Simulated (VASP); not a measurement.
Set up this calculation in VASP 6.6.1, as the native input.

| Item | Value |
| --- | --- |
| Task | single point |
| Functional | PBE |
| Potentials or basis | VASP PAW PBE potentials, release 64 (Hf_pv, B) |
| Cutoff | 500 eV |
| k mesh | 4 × 4 × 3 |
| Occupations | gaussian, width 0.2 eV |
| Spin | no spin polarisation |
| Dipole correction | no |
| Further INCAR settings | ALGO = Normal; EDIFF = 1e-06; NBANDS = 34 |

The structure of Hf4B3 lies in POSCAR:

```
Hf4B3
1.0
    3.9131799983      0.0000000000      0.0000000000
    0.0000000000      3.9131799983      0.0000000000
    0.0000000000      0.0000000000      9.8667090739
Hf B
4 3
Direct
    0.0000000000      0.0000000000      0.0000000000
    0.0000000000      0.0000000000      0.7194507487
    0.0000000000      0.0000000000      0.2805492513
    0.5000000000      0.5000000000      0.5000000000
    0.0000000000      0.5000000000      0.0000000000
    0.5000000000      0.0000000000      0.0000000000
    0.0000000000      0.0000000000      0.5000000000
```

The cell was generated, and may not be a known phase.

The input as run:

INCAR

```
PREC = Accurate
ENCUT = 500
EDIFF = 1E-6
ISMEAR = 0
SIGMA = 0.2
LREAL = False
LASPH = True
NELM = 120
ALGO = Normal
ISIF = 2
LWAVE = False
LCHARG = False
GGA = PE
NBANDS = 34
GGA_COMPAT = False
```

KPOINTS

```
regular mesh
0
Gamma
  4 4 3
```

Potentials or basis: VASP PAW PBE potentials, release 64 (Hf_pv, B).

Run with:

```bash
$ cat potpaw_PBE.64/Hf_pv/POTCAR potpaw_PBE.64/B/POTCAR > POTCAR
$ mpirun -np 1 vasp_std > vasp.out
```

Results of the run:

```
Pressure               : 0.1 GPa
Largest force          : 0.075 eV/Å
Band gap on the k mesh : zero (an odd number of electrons rules out a gap without spin polarisation)
```

Caveat: the k points lie up to 0.40 Å⁻¹ apart, too coarse for converged energies and pressures of a metal; spin-orbit coupling is left out, which moves the levels of the heavy elements; an odd number of electrons without spin polarisation forces a metal; a magnetic or distorted state may lie lower.

It took 69 s on 1 thread of Intel Xeon 8481C (shared host), peak memory 0.26 GiB.
